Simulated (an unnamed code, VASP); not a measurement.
One calculation of TiSnTe3, two programs

```
Ti Sn Te
1.0
     3.56071    2.05578    3.96588
    -3.56071    2.05578    3.96588
     0.00000   -4.11155    3.96588
Ti Sn Te
1 1 3
Direct
  0.50000 0.50000 0.50000
  0.00000 0.00000 0.00000
  0.50000 0.50000 0.00000
  0.00000 0.50000 0.50000
  0.50000 0.00000 0.50000
```

Alike in both runs: task relaxation of cell and atoms; functional PBE; k mesh 3 × 3 × 3; occupations gaussian, width 0.1 eV; no spin polarisation.

|  | VASP | unnamed code |
| --- | --- | --- |
| version | VASP 6.6.1 | unnamed code |
| potentials or method | VASP PAW PBE potentials, release 64 (Ti_sv, Sn_d, Te) | scalar-relativistic, plane waves, PAW |
| plane-wave cutoff (eV) | 500 | 420 |
| valence electrons in the cell | 44 | 74 |

VASP gave:

```
gap on the k mesh at the Fermi level, each at its own relaxed structure (eV)  : none
relaxed volume (Å³/atom)                                                      : 31.25
relaxed length of the cell vector where the two differ most in proportion (Å) : 5.408
```

Task: Which values does the unnamed code return?

Result: gap on the k mesh at the Fermi level, each at its own relaxed structure (eV): none; relaxed volume (Å³/atom): 31.05; relaxed length of the cell vector where the two differ most in proportion (Å): 5.425.

A gap of «none» marks a metal or a gap that the smearing closes. VASP's potentials hold 44 valence electrons a cell and the unnamed code's 74, so a difference there can come from the potentials and not from the codes.

The k mesh is coarse, so the values compare programs but aren't converged. Neither program's run includes spin-orbit coupling.

Cost of the runs:

|  | VASP | unnamed code |
| --- | --- | --- |
| wall time | not given | 18 s |
| run on | 1 core | 1 thread |
| processor | AMD EPYC 9R45 (Zen 5) | Arm Neoverse V2 |
| launch command | `mpirun -np 1 vasp_std > vasp.out` | `dft run input.yaml --threads 1 --pin off --max-ram 2560MiB --backend cpu --events-out ev --progress --plain --runs-dir out` |

Each time is that of a single run on a shared host, so it is rough. The unnamed code's time covers its whole relaxation, of 6 steps. The unnamed code was a development build.
